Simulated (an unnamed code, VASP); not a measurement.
## Pb: VASP beside the unnamed code

```
Pb
1.0
     0.00000    2.53788    2.53788
     2.53788    0.00000    2.53788
     2.53788    2.53788    0.00000
Pb
1
Direct
  0.00000 0.00000 0.00000
```

Alike in both runs: task single point; functional PBE; k mesh 6 × 6 × 6; non-collinear spin, spin-orbit coupling.

|  | VASP | unnamed code |
| --- | --- | --- |
| version | VASP 6.6.1 | unnamed code |
| potentials or method | VASP PAW PBE potentials, release 64 (Pb_d) | PAW plane waves |
| plane-wave cutoff (eV) | 500 | 420 |
| occupations | fermi-dirac, width 0.1 eV | fermi-dirac |
| valence electrons in the cell | 14 | 14 |

|  | VASP | unnamed code | unnamed code less VASP |
| --- | --- | --- | --- |
| pressure (GPa) | 0.4 | 0.4 | +0.03 |

Cost of the runs:

- unnamed code: 2.6 s of wall time on 1 thread of an Intel Xeon Platinum 8559C (Emerald Rapids), started by `dft run input.yaml --threads 1 --pin off --max-ram 2560MiB --backend cpu --events-out ev --progress --plain --runs-dir out`.

Each time is that of a single run on a shared host, so it is rough. A time includes anything else that the run computed. The unnamed code was a development build.
